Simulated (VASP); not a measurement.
PbO2: relaxation of cell and atoms with LDA

PbO2:

```
Pb O
1.0
     0.00000    2.57000    2.57000
     2.57000    0.00000    2.57000
     2.57000    2.57000    0.00000
Pb O
1 2
Direct
  0.00000 0.00000 0.00000
  0.25000 0.25000 0.25000
  0.75000 0.75000 0.75000
```

* Program: VASP 6.6.1
* Task: relaxation of cell and atoms
* Functional: LDA
* Potentials or basis: VASP PAW LDA potentials, release 64 (Pb_d, O)
* Cutoff: 600 eV
* k mesh: 6 × 6 × 6
* Occupations: fermi-dirac, width 0.05 eV
* Spin: no spin polarisation
* Target pressure: 10 GPa
* Dipole correction: no
* Further INCAR settings: ALGO = Normal; EDIFF = 1e-07; IBRION = 2; EDIFFG = -0.03; NSW = 80; ISIF = 3

| Property | Result |
| --- | --- |
| Relaxed volume | 11.64 Å³/atom |
| Relaxed cell | a = 3.669 Å, b = 3.669 Å, c = 3.669 Å, α = 60.00°, β = 60.00°, γ = 60.00° |
| Space group after relaxing (to 0.1 Å) | Fm-3m (No. 225) |
| Energy change on relaxing (the run minimises the enthalpy) | -26.5 meV/atom |
| Ionic steps | 3 |
| Pressure after relaxing | 10.0 GPa |
| Band gap on the k mesh | zero (bands 13 and 14 overlap by 1.49 eV) |

The path:
| step | energy change (eV) | largest force (eV/Å) | pressure (GPa) | volume (Å³) |
| --- | --- | --- | --- | --- |
| 1 | 0.0000 | 0.0000 | 16.52 | 33.95 |
| 2 | -0.1300 | 0.0000 | 2.38 | 36.26 |
| 3 | -0.0794 | 0.0000 | 9.95 | 34.92 |

Final structure:
```yaml
crystal:
  lattice:
    - [0.00000, 2.59420, 2.59420]
    - [2.59420, 0.00000, 2.59420]
    - [2.59420, 2.59420, 0.00000]
  atoms:
    - { symbol: Pb, position: [0.00000, 0.00000, 0.00000] }
    - { symbol: O, position: [0.25000, 0.25000, 0.25000] }
    - { symbol: O, position: [0.75000, 0.75000, 0.75000] }
```

Levels at points of the mesh, in eV from the Fermi level:
| k point | band 10 | band 11 | band 12 | band 13 | band 14 | band 15 | band 16 | band 17 |
| --- | --- | --- | --- | --- | --- | --- | --- | --- |
| (0.00, 0.00, 0.00) | -2.30 | -1.85 | -1.61 | -1.61 | -1.61 | 6.95 | 6.95 | 6.95 |
| (0.50, 0.00, 0.00) | -3.47 | -3.47 | -1.72 | -1.72 | 3.22 | 7.23 | 10.14 | 10.14 |
| (0.50, 0.50, 0.00) | -5.46 | -0.50 | -0.28 | -0.28 | 2.01 | 6.78 | 9.24 | 11.73 |

Run time: 24 s on 1 thread of Intel Xeon 8481C (shared host), peak memory 0.16 GiB.

Caveat: the cell is relaxed towards a set pressure, so the run minimises the enthalpy, not the energy; spin-orbit coupling is left out, which moves the levels of the heavy elements.
